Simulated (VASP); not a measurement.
A run of VASP 6.6.1:

The input INCAR:

```
PREC = Accurate ; ENCUT = 520
EDIFF = 1E-7 ; ISMEAR = -1
SIGMA = 0.05 ; LREAL = False
LASPH = True ; NELM = 100
ALGO = Normal ; ISIF = 2
LWAVE = False ; LCHARG = True
GGA = PE ; LELF = True
LVHAR = True ; NBANDS = 9
```

The input KPOINTS:

```
regular mesh
0
Gamma
  16 16 16
```

Contents of POSCAR:

```
Mg
1.0
   -2.1602210886      2.1602210886      1.1854518851
    2.1602210886     -2.1602210886      1.1854518851
    2.1602210886      2.1602210886     -1.1854518851
Mg
2
Direct
   -0.3750000000     -0.1250000000     -0.2500000000
    0.3750000000      0.1250000000      0.2500000000
```

Potentials or basis: VASP PAW PBE potentials, release 64 (Mg).

Command:

```sh
$ cat potpaw_PBE.64/Mg/POTCAR > POTCAR
$ mpirun -np 1 vasp_std > vasp.out
```

Hardware: 1 thread of Intel(R) Xeon(R) Platinum 8488C (Sapphire Rapids), on a shared host.

Q: How long does it take, and how much memory?

A: It took 30 s on 1 thread of Intel(R) Xeon(R) Platinum 8488C (Sapphire Rapids), with other jobs on the host, peak memory 0.19 GiB. Counts: scf iterations 13, k points 349.
